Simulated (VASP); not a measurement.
Runs of VASP 6.6.1 on FeO. The structure is that of space group Fm-3m (No. 225), or close to it. The cells are those of the table. 

```csv
task,level,potentials or basis,cell,k mesh,cutoff (eV),smearing,gap on the mesh (eV),pressure (GPa),moment (μB)
relaxation of cell and atoms,PBEsol+D4,"VASP PAW PBE potentials, release 64 (Fe_sv, O)","relaxed from a = 3.048 Å, angles 60.0°, 2 atoms",11 × 11 × 11,700,fermi-dirac 0.05 eV,none,0.2,4.00
single point,PBE,"VASP PAW PBE potentials, release 64 (Fe_sv, O_h)","a = 3.048 Å, angles 60.0°, 2 atoms",11 × 11 × 11,1340,fermi-dirac 0.05 eV,none,-0.9,4.00
single point,PBE,"VASP PAW PBE potentials, release 64 (Fe, O)","a = 3.048 Å, angles 60.0°, 2 atoms",11 × 11 × 11,600,gaussian 0.026 eV,none,-0.4,4.00
single point,PBEsol,"VASP PAW PBE potentials, release 64 (Fe_sv, O_h)","a = 3.063, b = 3.063, c = 3.079 Å, angles 59.8, 59.8, 60.3°, 2 atoms",9 × 9 × 9,1340,fermi-dirac 0.05 eV,none,(a),4.00
single point,PBEsol,"VASP PAW PBE potentials, release 64 (Fe_sv, O_h)","a = 3.018, b = 3.018, c = 2.987 Å, angles 60.3, 60.3, 59.3°, 2 atoms",9 × 9 × 9,1340,fermi-dirac 0.05 eV,none,-1.7,4.00
```

Alike in all rows: spin collinear, ferromagnetic start.

Fill in the values left out.

(a) -12.4.

Caveats: a cell with one magnetic atom can't hold antiferromagnetic order, which such compounds often take; semilocal functionals often make such compounds metallic where correlation or magnetic order opens a gap, which also shifts bond lengths; the PAW data sets were made with another functional, which shifts forces and pressure a little (at least some runs); the cell stands under tension (at least some runs).

A gap of «none» marks levels without a gap at the run's occupations.

The runs don't all hold the same shells in valence.

Wall times with 2 atoms in the input: PBE single point (2 runs), 37 s to 3.4 min each; PBEsol single point (2 runs), 2.9 min each; PBEsol+D4 cell relaxation, 3.5 min. They ran on one MPI rank of various AMD EPYC and Intel Xeon processors. Launch command: `mpirun -np 1 vasp_std > vasp.out`. Each time covers all that its run computed. The hosts were shared with other jobs, which can slow a run.
